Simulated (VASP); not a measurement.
# BeZn2Se3 (P31m) in VASP: a series of runs, part 2 of 2

VASP 6.6.1. Earlier steps stand in the parts before.

## 3. Single point, PBE

This run uses another cell than the first one, of 21.37 Å³/atom.

The input, INCAR:

```
PREC = Accurate
ENCUT = 600
EDIFF = 1E-6
ISMEAR = 0
SIGMA = 0.1
LREAL = F
LASPH = T
NELM = 120
ALGO = Normal
ISIF = 2
LWAVE = F
LCHARG = F
GGA = PE
NBANDS = 56
GGA_COMPAT = F
```

The input, KPOINTS:

```
regular mesh
0
Gamma
  3 3 4
```

The input, POSCAR:

```
BeZn2Se3
1.0
    6.7772240078      0.0000000000      0.0000000000
   -3.3886120039      5.8692481579      0.0000000000
    0.0000000000      0.0000000000      6.4454806968
Be Zn Se
2 4 6
Direct
    0.6666666667      0.3333333333      0.5000351533
    0.3333333333      0.6666666667      0.5000351533
    0.3412690668      0.3412690668      0.0033054003
    0.0000000000      0.6587309332      0.0033054003
    0.6587309332      0.0000000000      0.0033054003
    0.0000000000      0.0000000000      0.4987506733
    0.3581094839      0.3581094839      0.3866326176
    0.0000000000      0.6418905161      0.3866326176
    0.6418905161      0.0000000000      0.3866326176
    0.6666666667      0.3333333333      0.8492391173
    0.3333333333      0.6666666667      0.8492391173
    0.0000000000      0.0000000000      0.8828867314
```

Potentials or basis: VASP PAW PBE potentials, release 64 (Be, Zn, Se).

Started as:

```console
> cat potpaw_PBE.64/Be/POTCAR potpaw_PBE.64/Zn/POTCAR potpaw_PBE.64/Se/POTCAR > POTCAR
> mpirun -np 1 vasp_std > vasp.out
```

OUTCAR:

```text
PREC = Accurate
   ENCUT = 600
   EDIFF = 1E-6
   ISMEAR = 0
   LREAL = F
   LASPH = T
   NELM = 120
   ISIF = 2
   GGA = PE

 ion  position               nearest neighbor table
   1  0.667  0.333  0.500-  10 2.25   9 2.30   8 2.30   7 2.30
   2  0.333  0.667  0.500-  11 2.25   8 2.30   9 2.30   7 2.30
   3  0.341  0.341  0.003-  12 2.44  10 2.44  11 2.44   7 2.47
   4  0.000  0.659  0.003-  12 2.44  11 2.44  10 2.44   8 2.47
   5  0.659  0.000  0.003-  12 2.44  10 2.44  11 2.44   9 2.47
   6  0.000  0.000  0.499-  12 2.48   9 2.53   7 2.53   8 2.53
   7  0.358  0.358  0.387-   1 2.30   2 2.30   3 2.47   6 2.53
   8  0.000  0.642  0.387-   2 2.30   1 2.30   4 2.47   6 2.53
   9  0.642  0.000  0.387-   1 2.30   2 2.30   5 2.47   6 2.53
  10  0.667  0.333  0.849-   1 2.25   5 2.44   4 2.44   3 2.44
  11  0.333  0.667  0.849-   2 2.25   4 2.44   5 2.44   3 2.44
  12  0.000  0.000  0.883-   5 2.44   4 2.44   3 2.44   6 2.48

  LATTYP: Found a hexagonal cell.
 ALAT       =     6.7772240078
 C/A-ratio  =     0.9510502662

  Lattice vectors:

 A1 = (   6.7772240078,   0.0000000000,   0.0000000000)
 A2 = (  -3.3886120039,   5.8692481579,   0.0000000000)
 A3 = (   0.0000000000,   0.0000000000,   6.4454806968)

Analysis of symmetry for initial positions (statically):
=====================================================================
 Subroutine PRICEL returns:
 Original cell was already a primitive cell.

 Routine SETGRP: Setting up the symmetry group for a
 hexagonal supercell.

 Subroutine GETGRP returns: Found  6 space group operations
 (whereof  6 operations were pure point group operations)
 out of a pool of 24 trial point group operations.

The static configuration has the point symmetry C_3v.

Analysis of symmetry for dynamics (positions and initial velocities):
=====================================================================
 Subroutine PRICEL returns:
 Original cell was already a primitive cell.

 Routine SETGRP: Setting up the symmetry group for a
 hexagonal supercell.

 Subroutine GETGRP returns: Found  6 space group operations
 (whereof  6 operations were pure point group operations)
 out of a pool of 24 trial point group operations.

The dynamic configuration has the point symmetry C_3v.

 Subroutine INISYM returns: Found  6 space group operations
 (whereof  6 operations are pure point group operations),
 and found     1 'primitive' translations

----------------------------------------------------------------------------------------

                                     Primitive cell

  volume of cell :     256.3832

  direct lattice vectors                    reciprocal lattice vectors
     6.777224008  0.000000000  0.000000000     0.147553039  0.085189787  0.000000000
    -3.388612004  5.869248158  0.000000000     0.000000000  0.170379574  0.000000000
     0.000000000  0.000000000  6.445480697     0.000000000  0.000000000  0.155147466

  length of vectors
     6.777224008  6.777224008  6.445480697     0.170379574  0.170379574  0.155147466
[... 66 lines left out ...]
  0.333333  0.000000  0.500000      6.000000
  0.333333  0.333333  0.500000      2.000000
   k-points           NKPTS =     10   k-points in BZ     NKDIM =     10   number of bands    NBANDS=     56
   number of dos      NEDOS =    301   number of ions     NIONS =     12
   total plane-waves  NPLWV = 157464
   dimension x,y,z NGX =    54 NGY =   54 NGZ =   54
   dimension x,y,z NGXF=   108 NGYF=  108 NGZF=  108
   ions per type =               2   4   6
   NGX,Y,Z   is equivalent  to a cutoff of  13.25, 13.25, 13.93 a.u.
   NGXF,Y,Z  is equivalent  to a cutoff of  26.49, 26.49, 27.86 a.u.
 SYSTEM =  unknown system
   PREC   = accura    normal or accurate (medium, high low for compatibility)
   ISTART =      0    job   : 0-new  1-cont  2-samecut
   ICHARG =      2    charge: 1-file 2-atom 10-const
   ISPIN  =      1    spin polarized calculation?
   LNONCOLLINEAR =      F non collinear calculations
   LSORBIT =      F    spin-orbit coupling
   LASPH  =      T    aspherical Exc in radial PAW
   ENCUT  =  600.0 eV  44.10 Ry    6.64 a.u.  13.54 13.54 12.87*2*pi/ulx,y,z
   NELM   =    120;   NELMIN=  2; NELMDL= -5     # of ELM steps
   EDIFF  = 0.1E-05   stopping-criterion for ELM
   LREAL  =      F    real-space projection
   EDIFFG = 0.1E-04   stopping-criterion for IOM
   NSW    =      0    number of steps for IOM
   IBRION =     -1    ionic relax: 0-MD 1-quasi-New 2-CG
   NFREE  =      0    steps in history (QN), initial steepest desc. (CG)
   ISIF   =      2    stress and relaxation
   ISYM   =      2    0-nonsym 1-usesym 2-fastsym
   POTIM  = 0.5000    time-step for ionic-motion
   TEBEG  =    0.0;   TEEND  =   0.0 temperature during run
   PSTRESS=    0.0 pullay stress
   NELECT =      88.0000    total number of electrons
   NUPDOWN=      -1.0000    fix difference up-down
   EMIN   =  10.00;   EMAX   =-10.00  energy-range for DOS
   EFERMI =   0.00;   METHOD = LEGACY
   ISMEAR =     0;   SIGMA  =   0.10  broadening in eV -4-tet -1-fermi 0-gaus
   EFERMI_NEDOS =   21; number of points for ismear=-14 and -15
   IALGO  =     38    algorithm
   IMIX   =      4    mixing-type and parameters
     AMIX     =   0.40;   BMIX     =  1.00
     AMIX_MAG =   1.60;   BMIX_MAG =  1.00
  volume/ion in A,a.u.               =      21.37       144.18
  Fermi-wavevector in a.u.,A,eV,Ry     =   1.146232  2.166064 17.875983  1.313848
  Thomas-Fermi vector in A             =   2.282917
   LORBIT       =      0    0 simple, 1 ext, 2 COOP (PROOUT), +10 PAW based schemes
   GGA     = PE    functional components
   LHFCALC =     F    Hartree Fock is set to
   AEXX    =    0.0000 exact exchange contribution
   IVDW    =     0    specifies the selected vdW correction
   LEPSILON=     F    determine dielectric tensor
   LRPA    =     F    only Hartree local field effects (RPA)
 non-spin polarized calculation
 Gauss-broadening in eV      SIGMA  =   0.10
  energy-cutoff  :      600.00
  volume of cell :      256.38
 maximum number of plane-waves:      8582
 NGX is ok and might be reduce to    54

 number of electron      88.0000005 magnetization

 Free energy of the ion-electron system (eV)
  ---------------------------------------------------
  ext. energy  EPLUGINS =         0.00000000
  ---------------------------------------------------
  free energy    TOTEN  =       -41.48625482 eV

  energy without entropy =      -41.48625482  energy(sigma->0) =      -41.48625482

 E-fermi :   2.4351     XC(G=0):  -9.2574

 val. band max:        2.0083552410   @ k =   0.0000   0.0000   0.0000
 cond. band min:       3.8701139667   @ k =   0.0000   0.0000   0.0000
 fundamental gap:      1.8617587257
 Fermi energy:         2.4350530543

 k-point     1 :       0.0000    0.0000    0.0000
  band No.  band energies     occupation
      1     -11.3700      2.00000
      2     -10.4627      2.00000
      3     -10.2471      2.00000
      4     -10.2265      2.00000
      5     -10.2241      2.00000
      6     -10.2241      2.00000
[... 579 lines left out ...]
     55       7.6551      0.00000
     56       7.6551      0.00000

------------------------ aborting loop because EDIFF is reached ----------------------------------------

  FORCE on cell =-STRESS in cart. coord.  units (eV):
  Direction    XX          YY          ZZ          XY          YZ          ZX
  --------------------------------------------------------------------------------------
  -------------------------------------------------------------------------------------
  Total        0.1507583      0.1507583      0.2613211      0.0000000      0.0000000      0.0000000
  in kB        0.9421112      0.9421112      1.6330345      0.0000000      0.0000000      0.0000000
  external PRESSURE =       1.1724190 kB  Pullay stress =       0.0000000 kB

 VOLUME and BASIS-vectors are now :
 -----------------------------------------------------------------------------
  energy-cutoff  :      600.00
  volume of cell :      256.38
      direct lattice vectors                 reciprocal lattice vectors
     6.777224008  0.000000000  0.000000000     0.147553039  0.085189787  0.000000000
    -3.388612004  5.869248158  0.000000000     0.000000000  0.170379574  0.000000000
     0.000000000  0.000000000  6.445480697     0.000000000  0.000000000  0.155147466

 POSITION                                       TOTAL-FORCE (eV/Angst)
 -----------------------------------------------------------------------------------
      3.38861      1.95642      3.22297         0.000000     -0.000000     -0.016134
     -0.00000      3.91283      3.22297         0.000000     -0.000000     -0.016134
      1.15643      2.00299      0.02130         0.003535      0.006123     -0.001742
     -2.23218      3.86626      0.02130         0.003535     -0.006123     -0.001742
      4.46437      0.00000      0.02130        -0.007070     -0.000000     -0.001742
      0.00000      0.00000      3.21469         0.000000     -0.000000     -0.001295
      1.21349      2.10183      2.49203        -0.000706     -0.001222      0.025582
     -2.17512      3.76741      2.49203        -0.000706      0.001222      0.025582
      4.35024      0.00000      2.49203         0.001411     -0.000000      0.025582
      3.38861      1.95642      5.47375         0.000000     -0.000000     -0.019673
     -0.00000      3.91283      5.47375         0.000000     -0.000000     -0.019673
      0.00000      0.00000      5.69063         0.000000     -0.000000      0.001389
 -----------------------------------------------------------------------------------
    total drift:                               -0.000001     -0.000002      0.000263

  FREE ENERGIE OF THE ION-ELECTRON SYSTEM (eV)
  ---------------------------------------------------
  free  energy   TOTEN  =       -41.4862548247 eV

  energy  without entropy=      -41.4862548247  energy(sigma->0) =      -41.48625482
```

Wall time 5.8 min (1 thread of Oxide Virtual Turin-like, shared host); peak memory 0.45 GiB.

What came out:

```yaml
Free_energy: -41.4863 eV
Pressure: 0.1 GPa
Largest_force: 0.026 eV/Å
Band_gap_on_the_k_mesh: 1.86 eV
```

Forces in eV/Å, atoms in the order of the input:
```
Be   0.000  0.000 -0.016
Be   0.000  0.000 -0.016
Zn   0.004  0.006 -0.002
Zn   0.004 -0.006 -0.002
Zn  -0.007  0.000 -0.002
Zn   0.000  0.000 -0.001
Se  -0.001 -0.001  0.026
Se  -0.001  0.001  0.026
Se   0.001  0.000  0.026
Se   0.000  0.000 -0.020
Se   0.000  0.000 -0.020
Se   0.000  0.000  0.001
```

## 4. Single point, PBE

This run uses another cell than the first one, of 21.34 Å³/atom.

The input, INCAR:

```
PREC = Accurate
ENCUT = 600
EDIFF = 1E-6
ISMEAR = 0
SIGMA = 0.02
LREAL = F
LASPH = T
NELM = 120
ALGO = Normal
ISIF = 2
LWAVE = F
LCHARG = T
GGA = PE
LELF = T
LVHAR = T
NBANDS = 56
GGA_COMPAT = F
```

The input, KPOINTS:

```
Automatic mesh
0
Gamma
  6 6 4
```

The input, POSCAR:

```
BeZn2Se3
1.0
    6.7729402940      0.0000000000      0.0000000000
   -3.3864701470      5.8655383529      0.0000000000
    0.0000000000      0.0000000000      6.4466020871
Be Zn Se
2 4 6
Direct
    0.6666666667      0.3333333333      0.4996153978
    0.3333333333      0.6666666667      0.4996153978
    0.3415493911      0.3415493911      0.0033280155
    0.0000000000      0.6584506089      0.0033280155
    0.6584506089      0.0000000000      0.0033280155
    0.0000000000      0.0000000000      0.4994364797
    0.3578342594      0.3578342594      0.3867859026
    0.0000000000      0.6421657406      0.3867859026
    0.6421657406      0.0000000000      0.3867859026
    0.6666666667      0.3333333333      0.8488517487
    0.3333333333      0.6666666667      0.8488517487
    0.0000000000      0.0000000000      0.8832874723
```

Started as:

```console
> cat potpaw_PBE.64/Be/POTCAR potpaw_PBE.64/Zn/POTCAR potpaw_PBE.64/Se/POTCAR > POTCAR
> mpirun -np 1 vasp_std > vasp.out
```

Run time: 13 min. Hardware: 1 thread of Oxide Virtual Turin-like, shared host; peak memory 0.59 GiB.

Results (log left out):

- Free energy: -41.4967 eV
- Pressure: 0.2 GPa
- Largest force: 0.011 eV/Å
- Band gap on the k mesh: 1.86 eV

Forces in eV/Å, atoms in the order of the input:
```
Be   0.000  0.000 -0.005
Be   0.000  0.000 -0.005
Zn   0.001  0.001  0.003
Zn   0.001 -0.001  0.003
Zn  -0.002  0.000  0.003
Zn   0.000  0.000 -0.004
Se   0.004  0.006  0.008
Se   0.004 -0.006  0.008
Se  -0.007  0.000  0.008
Se   0.000  0.000 -0.009
Se   0.000  0.000 -0.009
Se   0.000  0.000 -0.002
```

Levels at points of the mesh, in eV from the valence-band top:
```
           k point  band 40  band 41  band 42  band 43  band 44  band 45  band 46  band 47  band 48  band 49
(0.00, 0.00, 0.00)    -1.11    -1.11    -0.27     0.00     0.00     1.86     2.59     3.65     3.65     5.07
(0.50, 0.00, 0.00)    -1.05    -1.00    -0.93    -0.91    -0.82     2.81     3.61     4.01     4.17     4.37
(0.00, 0.00, 0.50)    -1.28    -0.88    -0.88    -0.30    -0.30     2.85     3.36     3.54     3.54     4.06
(0.50, 0.00, 0.50)    -1.61    -1.54    -1.45    -1.37    -1.36     2.71     3.09     3.79     3.90     4.23
```

## 5. The runs side by side

```tsv
cell	k mesh	smearing	gap on the mesh (eV)	pressure (GPa)	largest force (eV/Å)
a = 6.659, b = 6.659, c = 6.319 Å, angles 90.0, 90.0, 120.0°, 12 atoms, atomic positions A	3 × 3 × 4	gaussian 0.1 eV	2.21	5.5	1.83
a = 6.777, b = 6.777, c = 6.445 Å, angles 90.0, 90.0, 120.0°, 12 atoms, atomic positions B	3 × 3 × 4	gaussian 0.1 eV	1.86	0.1	0.03
a = 6.773, b = 6.773, c = 6.447 Å, angles 90.0, 90.0, 120.0°, 12 atoms, atomic positions C	6 × 6 × 4	gaussian 0.02 eV	1.86	0.2	0.01
```

Alike in all rows: task single point; level PBE; potentials or basis VASP PAW PBE potentials, release 64 (Be, Zn, Se); no spin polarisation; cutoff (eV) 600.

Caveats: the cell stands under pressure (at least some runs); forces of over 1 eV/Å act on the atoms, so gaps and moduli don't describe the material at rest (at least some runs).

Absolute energies hang on the potentials; compare differences alone.
